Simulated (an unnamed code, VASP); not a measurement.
**Two plane-wave programs on K**

File INCAR:

```
SYSTEM = K
  ALGO = Normal
  EDIFF = 1E-7
  ENCUT = 520
  GGA = PS
  ISIF = 2
  ISMEAR = -1
  LASPH = .True.
  LCHARG = .False.
  LREAL = .False.
  LWAVE = .False.
  NBANDS = 16
  NELM = 100
  PREC = Accurate
  SIGMA = 0.1
```

Contents of KPOINTS:

```
k-points
0
Gamma
  9 9 5
  0 0 0
```

The input POSCAR:

```
K
1.0
    4.7623960200     -0.1190599005      0.0000000000
   -2.4843069085      4.1838858902      0.0000000000
    0.0000000000      0.0000000000      7.8299713200
K
2
Direct
    0.3333333333      0.6666666667      0.2500000000
    0.6666666667      0.3333333333      0.7500000000
```

Input for the unnamed code:

```yaml
crystal:
  lattice:
    - [4.76239602, -0.1190599005, 0.0]
    - [-2.4843069085, 4.18388589025, 0.0]
    - [0.0, 0.0, 7.82997132]
  atoms:
    - { symbol: K, position: [0.3333333333333333, 0.6666666666666666, 0.25] }
    - { symbol: K, position: [0.6666666666666666, 0.3333333333333333, 0.75] }
basis:
  ecutwfc: 520.0
kpoints:
  mp_grid:
    grid: [9, 9, 5]
hamiltonian:
  xc: pbesol
scf:
  occupations:
    method: fermi_dirac
    width: 0.1
output:
  stress: true
```

Alike in both runs: task single point; functional PBEsol; k mesh 9 × 9 × 5; occupations fermi-dirac, width 0.1 eV; no spin polarisation.

|  | VASP | unnamed code |
| --- | --- | --- |
| version | VASP 6.6.1 | unnamed code |
| potentials or method | VASP PAW PBE potentials, release 64 (K_sv), cutoff 520 eV | plane waves, PAW |
| valence electrons in the cell | 18 | 18 |

|  | VASP | unnamed code | unnamed code less VASP |
| --- | --- | --- | --- |
| pressure (GPa) | -0.2 | -0.2 | +0.01 |
| traceless stress, the component that is largest in VASP (GPa) | 0.09 | 0.09 | 0.000 |

VASP's potentials were made for PBE, not for PBEsol. With one functional, cell and mesh, what is left measures potentials, basis and numerics.
